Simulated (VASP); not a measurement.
# BP (zincblende type) (F-43m) in VASP: notebook

Runs on BP (zincblende type). Level: r2SCAN. Tasks: single point.

Everything below comes from runs of VASP 6.6.1. Logs are shortened: lines on timing, memory, paths and dates and some standing lists are left out, and cuts for length are marked.

## (1) The cell of the first run

It takes space group F-43m (No. 216, cubic). The conventional cell has a = 4.347 Å, b = 4.347 Å, c = 4.347 Å, α = 90.00°, β = 90.00°, γ = 90.00°. Within 2.5 Å of B (site symmetry -43m) lie 4 P at 1.88 Å. P (site symmetry -43m) has 4 B at 1.88 Å within 2.5 Å.

## (2) Single point, r2SCAN (10.27 Å³/atom)

Input file POSCAR:

```
BP
1.0
    0.0000000000      2.1735693677      2.1735693677
    2.1735693677      0.0000000000      2.1735693677
    2.1735693677      2.1735693677      0.0000000000
B P
1 1
Direct
    0.0000000000      0.0000000000      0.0000000000
    0.2500000000      0.2500000000      0.2500000000
```

Input file INCAR.step1:

```
SYSTEM = BP
PREC     = Accurate       ! precision mode
ENCUT    = 550            ! plane-wave cutoff, eV
ISMEAR   = -1             ! smearing method
SIGMA    = 0.08           ! smearing width, eV
LREAL    = .FALSE.        ! projectors in reciprocal space
LASPH    = .TRUE.         ! aspherical terms in the spheres
NELM     = 120            ! most SCF steps
NBANDS   = 11             ! bands
GGA      = PE             ! functional
ALGO     = Normal         ! electronic algorithm
EDIFF    = 1E-5           ! SCF threshold, eV
LWAVE    = .TRUE.         ! write WAVECAR
LCHARG   = .FALSE.        ! write CHGCAR
GGA_COMPAT= .FALSE.
```

Input file INCAR.step2:

```
SYSTEM = BP
PREC     = Accurate       ! precision mode
ENCUT    = 550            ! plane-wave cutoff, eV
EDIFF    = 1E-6           ! SCF threshold, eV
ISMEAR   = -1             ! smearing method
SIGMA    = 0.08           ! smearing width, eV
LREAL    = .FALSE.        ! projectors in reciprocal space
LASPH    = .TRUE.         ! aspherical terms in the spheres
NELM     = 120            ! most SCF steps
ALGO     = Normal         ! electronic algorithm
ISIF     = 2              ! what is computed and relaxed
LWAVE    = .FALSE.        ! write WAVECAR
LCHARG   = .FALSE.        ! write CHGCAR
METAGGA  = R2SCAN         ! meta-GGA
LMIXTAU  = .TRUE.       
NBANDS   = 11             ! bands
ISTART   = 1            
GGA_COMPAT= .FALSE.
```

Input file KPOINTS:

```
Automatic mesh
0
G
  16 16 16
  0 0 0
```

Potentials or basis: VASP PAW PBE potentials, release 64 (B, P).

On the command line:

```console
cat potpaw_PBE.64/B/POTCAR potpaw_PBE.64/P/POTCAR > POTCAR
cp INCAR.step1 INCAR
mpirun -np 1 vasp_std > vasp.out
cp INCAR.step2 INCAR
mpirun -np 1 vasp_std > vasp.out
```

OUTCAR:

```text
SYSTEM = BP
   PREC = Accurate
   ENCUT = 550
   EDIFF = 1E-6
   ISMEAR = -1
   LREAL = .FALSE.
   LASPH = .TRUE.
   NELM = 120
   ISIF = 2
   METAGGA = R2SCAN
   ISTART = 1

 ion  position               nearest neighbor table
   1  0.000  0.000  0.000-   2 1.88   2 1.88   2 1.88   2 1.88
   2  0.250  0.250  0.250-   1 1.88   1 1.88   1 1.88   1 1.88

  LATTYP: Found a face centered cubic cell.
 ALAT       =     4.3471387354

  Lattice vectors:

 A1 = (   0.0000000000,   2.1735693677,   2.1735693677)
 A2 = (   2.1735693677,   0.0000000000,   2.1735693677)
 A3 = (   2.1735693677,   2.1735693677,   0.0000000000)

Analysis of symmetry for initial positions (statically):
=====================================================================
 Subroutine PRICEL returns:
 Original cell was already a primitive cell.

 Routine SETGRP: Setting up the symmetry group for a
 face centered cubic supercell.

 Subroutine GETGRP returns: Found 24 space group operations
 (whereof 24 operations were pure point group operations)
 out of a pool of 48 trial point group operations.

The static configuration has the point symmetry T_d .

Analysis of symmetry for dynamics (positions and initial velocities):
=====================================================================
 Subroutine PRICEL returns:
 Original cell was already a primitive cell.

 Routine SETGRP: Setting up the symmetry group for a
 face centered cubic supercell.

 Subroutine GETGRP returns: Found 24 space group operations
 (whereof 24 operations were pure point group operations)
 out of a pool of 48 trial point group operations.

The dynamic configuration has the point symmetry T_d .

 Subroutine INISYM returns: Found 24 space group operations
 (whereof 24 operations are pure point group operations),
 and found     1 'primitive' translations

----------------------------------------------------------------------------------------

                                     Primitive cell

  volume of cell :      20.5376

  direct lattice vectors                    reciprocal lattice vectors
     0.000000000  2.173569368  2.173569368    -0.230036367  0.230036367  0.230036367
     2.173569368  0.000000000  2.173569368     0.230036367 -0.230036367  0.230036367
     2.173569368  2.173569368  0.000000000     0.230036367  0.230036367 -0.230036367

  length of vectors
     3.073891279  3.073891279  3.073891279     0.398434675  0.398434675  0.398434675
[... 87 lines left out ...]
   ISIF   =      2    stress and relaxation
   ISYM   =      2    0-nonsym 1-usesym 2-fastsym
   POTIM  = 0.5000    time-step for ionic-motion
   TEBEG  =    0.0;   TEEND  =   0.0 temperature during run
   PSTRESS=    0.0 pullay stress
   NELECT =       8.0000    total number of electrons
   NUPDOWN=      -1.0000    fix difference up-down
   EMIN   =  10.00;   EMAX   =-10.00  energy-range for DOS
   EFERMI =   0.00;   METHOD = LEGACY
   ISMEAR =    -1;   SIGMA  =   0.08  broadening in eV -4-tet -1-fermi 0-gaus
   EFERMI_NEDOS =   21; number of points for ismear=-14 and -15
   IALGO  =     38    algorithm
   IMIX   =      4    mixing-type and parameters
     AMIX     =   0.40;   BMIX     =  1.00
     AMIX_MAG =   1.60;   BMIX_MAG =  1.00
  volume/ion in A,a.u.               =      10.27        69.30
  Fermi-wavevector in a.u.,A,eV,Ry     =   1.195606  2.259367 19.449162  1.429473
  Thomas-Fermi vector in A             =   2.331567
   LORBIT       =      0    0 simple, 1 ext, 2 COOP (PROOUT), +10 PAW based schemes
   METAGGA = R2SCAN    functional components
   LHFCALC =     F    Hartree Fock is set to
   AEXX    =    0.0000 exact exchange contribution
   IVDW    =     0    specifies the selected vdW correction
   LEPSILON=     F    determine dielectric tensor
   LRPA    =     F    only Hartree local field effects (RPA)
 non-spin polarized calculation
  energy-cutoff  :      550.00
  volume of cell :       20.54
 maximum number of plane-waves:       620
   NGX = 11   NGY = 11   NGZ = 11

 number of electron       7.9999999 magnetization

 Free energy of the ion-electron system (eV)
  ---------------------------------------------------
  ext. energy  EPLUGINS =         0.00000000
  ---------------------------------------------------
  free energy    TOTEN  =       -17.10343484 eV

  energy without entropy =      -17.10343110  energy(sigma->0) =      -17.10343297

 E-fermi :   9.5966     XC(G=0): -12.0950

 val. band max:        8.9888309482   @ k =   0.0000   0.0000   0.0000
 cond. band min:      10.2307707452   @ k =   0.4375   0.4375   0.0000
 fundamental gap:      1.2419397970
 Fermi energy:         9.5965948055

 k-point     1 :       0.0000    0.0000    0.0000
  band No.  band energies     occupation
      1      -8.5048      2.00000
      2       8.9888      1.99900
      3       8.9888      1.99900
      4       8.9888      1.99900
      5      12.8674      0.00000
      6      12.8674      0.00000
      7      12.8674      0.00000
      8      19.1368      0.00000
      9      22.0232      0.00000
     10      22.0232      0.00000
     11      22.4709      0.00000
[... 309 lines left out ...]
 k-point    24 :      -0.0625    0.0625    0.0000
  band No.  band energies     occupation
      1      -8.2863      2.00000
      2       7.7438      2.00000
      3       8.0797      2.00000
      4       8.8887      1.99971
      5      13.0780      0.00000
      6      13.4008      0.00000
      7      13.7966      0.00000
      8      19.4342      0.00000
      9      20.8148      0.00000
     10      21.7968      0.00000
     11      23.1828      0.00000

 [... further k-points ...]

------------------------ aborting loop because EDIFF is reached ----------------------------------------

  FORCE on cell =-STRESS in cart. coord.  units (eV):
  Direction    XX          YY          ZZ          XY          YZ          ZX
  --------------------------------------------------------------------------------------
  -------------------------------------------------------------------------------------
  Total        3.4348266      3.4348266      3.4348266     -0.0000000      0.0000000      0.0000000
  in kB      267.9568635    267.9568635    267.9568635     -0.0000000      0.0000000      0.0000000
  external PRESSURE =     267.9568635 kB  Pullay stress =       0.0000000 kB

 VOLUME and BASIS-vectors are now :
 -----------------------------------------------------------------------------
  energy-cutoff  :      550.00
  volume of cell :       20.54
      direct lattice vectors                 reciprocal lattice vectors
     0.000000000  2.173569368  2.173569368    -0.230036367  0.230036367  0.230036367
     2.173569368  0.000000000  2.173569368     0.230036367 -0.230036367  0.230036367
     2.173569368  2.173569368  0.000000000     0.230036367  0.230036367 -0.230036367

 POSITION                                       TOTAL-FORCE (eV/Angst)
 -----------------------------------------------------------------------------------
      0.00000      0.00000      0.00000         0.000000      0.000000     -0.000000
      1.08678      1.08678      1.08678        -0.000000     -0.000000      0.000000
 -----------------------------------------------------------------------------------
    total drift:                                0.000000      0.000000      0.000000

  FREE ENERGIE OF THE ION-ELECTRON SYSTEM (eV)
  ---------------------------------------------------
  free  energy   TOTEN  =       -17.1034348444 eV

  energy  without entropy=      -17.1034310973  energy(sigma->0) =      -17.10343297
```

OSZICAR.step1:

```text
N       E                     dE             d eps       ncg     rms          rms(c)
DAV:   1     0.110109681439E+02    0.11011E+02   -0.42584E+03  3198   0.699E+02
DAV:   2    -0.131190573597E+02   -0.24130E+02   -0.23185E+02  4370   0.119E+02
DAV:   3    -0.137096404845E+02   -0.59058E+00   -0.58925E+00  4002   0.159E+01
DAV:   4    -0.137116201317E+02   -0.19796E-02   -0.19795E-02  3722   0.109E+00
DAV:   5    -0.137116286322E+02   -0.85005E-05   -0.84995E-05  3919   0.694E-02    0.867E+00
DAV:   6    -0.128434522390E+02    0.86818E+00   -0.17590E+00  3685   0.620E+00    0.465E+00
DAV:   7    -0.127066166159E+02    0.13684E+00   -0.38309E-01  4012   0.311E+00    0.150E+00
DAV:   8    -0.126976847839E+02    0.89318E-02   -0.31149E-02  3792   0.107E+00    0.231E-01
DAV:   9    -0.126979956009E+02   -0.31082E-03   -0.68324E-04  3708   0.188E-01    0.159E-01
DAV:  10    -0.126981704098E+02   -0.17481E-03   -0.21460E-04  3648   0.939E-02    0.311E-02
DAV:  11    -0.126981803103E+02   -0.99005E-05   -0.10886E-05  3902   0.221E-02
   1 F= -.12698180E+02 E0= -.12698174E+02  d E =-.128819E-04
```

Run time: 2.1 min. Hardware: 1 thread of Intel Xeon 8481C, shared host; peak memory 0.16 GiB.

Results:

| Property | Result |
| --- | --- |
| Free energy | -17.1034 eV |
| Pressure | 26.8 GPa |
| Band gap on the k mesh | 1.24 eV (least direct gap 3.88 eV) |

Caveat: the cell stands under pressure; the PAW data sets were made with another functional, which shifts forces and pressure a little.

(Part 1 of 3 ends here.)
